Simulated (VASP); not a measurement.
Set up this calculation in VASP 6.6.1, as the native input.

| Quantity | Value |
| --- | --- |
| Task | single point |
| Functional | PBEsol |
| Potentials or basis | VASP PAW PBE potentials, release 64 (Be) |
| Cutoff | 600 eV |
| k mesh | 24 × 24 × 12 |
| Occupations | gaussian, width 0.1 eV |
| Spin | no spin polarisation |
| Dipole correction | no |
| Further INCAR settings | ALGO = Normal; EDIFF = 1e-06; NBANDS = 9 |

The structure of Be lies in POSCAR:

```
Be
1.0
    2.2853000000      0.0000000000      0.0000000000
   -1.1426500000      1.9791278553      0.0000000000
    0.0000000000      0.0000000000      3.5842000000
Be
2
Direct
    0.3333333333      0.6666666667      0.2500000000
    0.6666666667      0.3333333333      0.7500000000
```

The input as run:

INCAR

```
  ALGO = Normal
  EDIFF = 1E-6
  ENCUT = 600
  GGA = PS
  GGA_COMPAT = False
  ISIF = 2
  ISMEAR = 0
  LASPH = True
  LCHARG = True
  LELF = True
  LREAL = False
  LVHAR = True
  LWAVE = False
  NBANDS = 9
  NELM = 120
  PREC = Accurate
  SIGMA = 0.1
```

KPOINTS

```
k-points
0
Gamma
  24 24 12
```

Potentials or basis: VASP PAW PBE potentials, release 64 (Be).

Launch:

```bash
$ cat potpaw_PBE.64/Be/POTCAR > POTCAR
$ mpirun -np 1 vasp_std > vasp.out
```

It gave:

```yaml
Pressure: -3.6 GPa
Band_gap_on_the_k_mesh: zero (bands 2 and 3 overlap by 2.07 eV)
```

Caveat: the cell stands under tension; the PAW data sets were made with another functional, which shifts forces and pressure a little.

It took 44 s on 1 thread of Intel Xeon 8481C, with other jobs on the host, peak memory 0.17 GiB.
